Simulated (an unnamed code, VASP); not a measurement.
# TeW in VASP and in the unnamed code

```xyz
4
Lattice="0.0000 3.4238 3.4238 3.4238 0.0000 3.4238 3.4238 3.4238 0.0000" Properties=species:S:1:pos:R:3 pbc="T T T"
Te    5.1357    5.1357    5.1357
Te    3.4238    3.4238    3.4238
W     0.0000    0.0000    0.0000
W     1.7119    1.7119    1.7119
```

Alike in both runs: functional PBE; k mesh 4 × 4 × 4; occupations gaussian, width 0.2 eV; no spin polarisation.

The unnamed code relaxed the structure, and its values are those at the end. VASP's run is a single point on that final structure, the one shown.

|  | VASP | unnamed code |
| --- | --- | --- |
| version | VASP 6.6.1 | unnamed code |
| potentials or method | VASP PAW PBE potentials, release 64 (Te, W_sv) | scalar-relativistic, plane waves, PAW |
| plane-wave cutoff (eV) | 500 | 420 |
| valence electrons in the cell | 40 | 60 |

|  | VASP | unnamed code | unnamed code less VASP |
| --- | --- | --- | --- |
| gap on the k mesh at the Fermi level (eV) | none | none | - |
| pressure (GPa) | 0.0 | 0.0 | -0.03 |

A gap of «none» marks a metal or a gap that the smearing closes. With one functional, cell and mesh, what is left measures potentials, basis and numerics. VASP's potentials hold 40 valence electrons a cell and the unnamed code's 60, so a difference there can come from the potentials and not from the codes.

The k mesh is coarse, so the values compare programs but aren't converged. Neither program's run includes spin-orbit coupling.

How long it took:

- unnamed code: 8.2 s of wall time on 1 thread of an Intel Xeon 6975P-C (Granite Rapids), started by `dft run input.yaml --threads 1 --pin off --max-ram 2560MiB --backend cpu --events-out ev --progress --plain --runs-dir out`.

Each run was timed once on a host shared with other jobs, which can slow it. The unnamed code's time covers its whole relaxation, of 6 steps. The unnamed code was a development build. These times show the scale of the cost.
